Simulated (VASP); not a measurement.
Input of a VASP 6.6.1 run:

The input INCAR:

```
PREC = Accurate
ENCUT = 1300
EDIFF = 1E-6
ISMEAR = 0
SIGMA = 0.1
LREAL = False
LASPH = True
NELM = 120
ALGO = Normal
ISIF = 2
LWAVE = False
LCHARG = False
NBANDS = 11
GGA_COMPAT = False
```

File KPOINTS:

```
Automatic mesh
0
Gamma
  10 10 10
```

POSCAR

```
C
1.0
    0.0000000000      1.7657957124      1.7657957124
    1.7657957124      0.0000000000      1.7657957124
    1.7657957124      1.7657957124      0.0000000000
C
2
Direct
    0.0000000000      0.0000000000      0.0000000000
    0.2500000000      0.2500000000      0.2500000000
```

Potentials or basis: VASP PAW LDA potentials, release 64 (C_h).

Run with:

```sh
$ cat potpaw_LDA.64/C_h/POTCAR > POTCAR
$ mpirun -np 1 vasp_std > vasp.out
```

Task: Predict the band gap on the k mesh.

Result: 4.21 eV (least direct gap 5.63 eV).

Task: Estimate the pressure.

Result: 1.0 GPa.

A k mesh can miss the band edges.

Timing: the LDA single point behind this (2 atoms in its input) took 18 s on one MPI rank of Intel Xeon Platinum 8375C (Ice Lake). The host was shared with other jobs, which can slow a run.
